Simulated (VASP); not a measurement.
## In4AsN3: single point with r2SCAN

Crystal: In4AsN3.

```
N As In
1.0
     3.67954    0.00000    0.00000
     0.00000    3.76936    5.31701
     0.00000   -3.76936    5.31701
N As In
3 1 4
Cartesian
  0.0000 0.0000 0.0000
  1.8398 -1.8939 2.6547
  1.8398 1.8939 2.6547
  0.0000 0.0000 5.3816
  1.8398 0.0000 9.3081
  0.0000 2.0864 6.7651
  0.0000 -2.0864 6.7651
  1.8398 0.0000 3.6896
```

```yaml
Program: VASP 6.6.1
Task: single point
Functional: r2SCAN
Potentials_or_basis: VASP PAW PBE potentials, release 64 (N, As, In_d)
Cutoff: 660 eV
k_mesh: 6 × 4 × 4
Occupations: fermi-dirac, width 0.02 eV
Spin: no spin polarisation
```

```yaml
Pressure: 0.3 GPa
Largest_force: 0.043 eV/Å
Band_gap_on_the_k_mesh: zero (bands 36 and 37 overlap by 0.13 eV)
```

Forces in eV/Å, atoms in the order of the input:
```
N    0.000  0.000 -0.003
N    0.000 -0.013  0.002
N    0.000  0.013  0.002
As   0.000  0.000  0.002
In   0.000  0.000 -0.004
In   0.000 -0.026 -0.022
In   0.000  0.026 -0.022
In   0.000  0.000  0.043
```

Levels at points of the mesh, in eV from the Fermi level:
| k point | band 32 | band 33 | band 34 | band 35 | band 36 | band 37 | band 38 | band 39 | band 40 | band 41 |
| --- | --- | --- | --- | --- | --- | --- | --- | --- | --- | --- |
| (0.00, 0.00, 0.00) | -1.98 | -1.79 | -1.74 | -0.91 | -0.80 | 0.17 | 1.18 | 1.41 | 3.46 | 3.98 |
| (0.50, 0.00, 0.00) | -3.79 | -3.67 | -3.43 | -2.45 | -1.41 | 2.60 | 2.68 | 3.87 | 4.17 | 4.25 |
| (0.00, 0.50, 0.00) | -2.55 | -1.95 | -1.86 | -1.07 | -0.01 | 0.58 | 1.13 | 2.97 | 3.99 | 4.41 |
| (0.50, 0.50, 0.00) | -3.29 | -3.01 | -2.94 | -2.44 | -1.96 | 2.02 | 2.53 | 2.81 | 3.45 | 4.06 |
| (0.00, 0.50, 0.50) | -2.68 | -2.29 | -2.28 | -1.85 | -0.21 | 1.25 | 1.72 | 3.22 | 3.68 | 4.55 |
| (0.50, 0.50, 0.50) | -3.32 | -2.42 | -1.80 | -1.62 | -1.29 | 0.81 | 0.83 | 1.97 | 2.75 | 3.50 |

Run time: 31 min on 1 thread of Oxide Virtual Turin-like Processor (shared host), peak memory 0.46 GiB.

Caveat: semilocal functionals underestimate gaps, and a narrow one can read as zero; the PAW data sets were made with another functional, which shifts forces and pressure a little; spin-orbit coupling is left out, which moves the levels of the heavy elements.
